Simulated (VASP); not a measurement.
SnTe3As: relaxation of cell and atoms with PBE

Crystal: SnTe3As.

```xyz
5
Lattice="5.6210 0.0000 0.0000 0.0000 5.6210 0.0000 0.0000 0.0000 5.6210" Properties=species:S:1:pos:R:3 pbc="T T T"
Sn    0.0000    0.0000    0.0000
Te    2.8105    0.0000    0.0000
Te    0.0000    2.8105    0.0000
Te    0.0000    0.0000    2.8105
As    2.8105    2.8105    2.8105
```

The cell was generated, and may not be a known phase.

| Property | Result |
| --- | --- |
| Program | VASP 6.6.1 |
| Task | relaxation of cell and atoms |
| Functional | PBE |
| Potentials or basis | VASP PAW PBE potentials, release 64 (Sn_d, Te, As) |
| Cutoff | 500 eV |
| k mesh | 4 × 4 × 4 |
| Occupations | gaussian, width 0.1 eV |
| Spin | no spin polarisation |
| Dipole correction | no |
| Further INCAR settings | ALGO = Normal; EDIFF = 1e-07; IBRION = 2; EDIFFG = -0.04; NSW = 90; ISIF = 3 |

| Property | Result |
| --- | --- |
| Relaxed volume | 36.41 Å³/atom |
| Relaxed cell | a = 5.667 Å, b = 5.667 Å, c = 5.667 Å, α = 90.00°, β = 90.00°, γ = 90.00° |
| Space group after relaxing (to 0.1 Å) | Pm-3m (No. 221) |
| Energy gained by relaxing | 1.9 meV/atom |
| Ionic steps | 2 |
| Pressure after relaxing | -0.1 GPa |
| Band gap on the k mesh | zero (an odd number of electrons rules out a gap without spin polarisation) |

The path:
| step | energy change (eV) | largest force (eV/Å) | pressure (GPa) | volume (Å³) |
| --- | --- | --- | --- | --- |
| 1 | 0.0000 | 0.0000 | 0.77 | 177.60 |
| 2 | -0.0093 | 0.0000 | -0.08 | 182.04 |

Final structure:
```
Sn Te As
1.0
     5.66742    0.00000    0.00000
     0.00000    5.66742    0.00000
     0.00000    0.00000    5.66742
Sn Te As
1 3 1
Direct
  0.00000 0.00000 0.00000
  0.50000 0.00000 0.00000
  0.00000 0.50000 0.00000
  0.00000 0.00000 0.50000
  0.50000 0.50000 0.50000
```

Levels at points of the mesh, in eV from the Fermi level:
```csv
k point,band 16,band 17,band 18,band 19,band 20,band 21,band 22
"(0.00, 0.00, 0.00)",-1.29,-0.62,-0.62,-0.62,0.96,0.96,0.96
"(0.50, 0.00, 0.00)",-1.01,-0.68,-0.52,-0.52,0.33,0.33,1.01
"(0.50, 0.50, 0.00)",-1.28,-0.70,-0.59,0.31,0.31,0.59,2.00
"(0.50, 0.50, 0.50)",0.62,0.62,0.62,0.68,0.68,0.68,1.57
```

Run time: 4.2 min on 1 thread of Intel Xeon 8259CL, on a shared host, peak memory 0.25 GiB.

Caveat: spin-orbit coupling is left out, which moves the levels of the heavy elements; an odd number of electrons without spin polarisation forces a metal; a magnetic or distorted state may lie lower.
